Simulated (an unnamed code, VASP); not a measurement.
SiBi in VASP and in the unnamed code

INCAR

```
SYSTEM = SiBi
ALGO = Normal ; EDIFF = 1E-6
ENCUT = 520 ; GGA = PE
ISIF = 2 ; ISMEAR = 0
LASPH = .TRUE. ; LCHARG = .FALSE.
LREAL = .FALSE. ; LWAVE = .FALSE.
NBANDS = 16 ; NELM = 60
PREC = Accurate ; SIGMA = 0.1
```

Contents of KPOINTS:

```
k-points
0
G
  6 6 6
  0 0 0
```

POSCAR

```
SiBi
1.0
    1.9107882900      1.1031941300      4.3557080900
   -1.9107882900      1.1031941300      4.3557080900
    0.0000000000     -2.2063882700      4.3557080900
Si Bi
1 1
Direct
    0.5000000000      0.5000000000      0.5000000000
    0.0000000000      0.0000000000      0.0000000000
```

Input for the unnamed code:

```yaml
crystal:
  lattice:
    - [1.91078829, 1.10319413, 4.35570809]
    - [-1.91078829, 1.10319413, 4.35570809]
    - [0.0, -2.20638827, 4.35570809]
  atoms:
    - { symbol: Si, position: [0.5, 0.5, 0.5] }
    - { symbol: Bi, position: [0.0, 0.0, 0.0] }
basis:
  ecutwfc: 420
kpoints:
  mp_grid: { grid: [6, 6, 6] }
hamiltonian:
  xc: pbe
scf:
  occupations: { method: gaussian, width: 0.1 }
  lower_state_search: "off"
output:
  forces: true
  stress: true
  eigenvalues: true
```

Alike in both runs: task single point; functional PBE; k mesh 6 × 6 × 6; occupations gaussian, width 0.1 eV; no spin polarisation.

|  | VASP | unnamed code |
| --- | --- | --- |
| version | VASP 6.6.1 | unnamed code |
| potentials or method | VASP PAW PBE potentials, release 64 (Si, Bi_d) | scalar-relativistic, plane waves, PAW |
| plane-wave cutoff (eV) | 520 | 420 |
| valence electrons in the cell | 19 | 19 |

VASP gave:

| Quantity | Value |
| --- | --- |
| gap on the k mesh at the Fermi level (eV) | none |
| pressure (GPa) | -4.6 |
| traceless stress, the component that is largest in VASP (GPa) | -3.86 |

Question: What did the unnamed code give for the same quantities?

Answer: gap on the k mesh at the Fermi level (eV): none; pressure (GPa): -4.5; traceless stress, the component that is largest in VASP (GPa): -3.87.

A gap of «none» marks a metal or a gap that the smearing closes. With one functional, cell and mesh, what is left measures potentials, basis and numerics.

Spin-orbit coupling is off throughout.

Cost of the runs:

|  | VASP | unnamed code |
| --- | --- | --- |
| wall time | not given | 3.2 s |
| run on | 1 core | 1 thread |
| processor | AMD EPYC 9R45 (Zen 5) | Arm Neoverse N1 |
| launch command | `mpirun -np 1 vasp_std > vasp.out` | `dft run input.yaml --threads 1 --pin off --max-ram 2560MiB --backend cpu --events-out ev --progress --plain --runs-dir out` |

Each time is that of a single run on a host shared with other jobs, which can slow it. A time includes anything else that the run computed. The unnamed code was a development build.
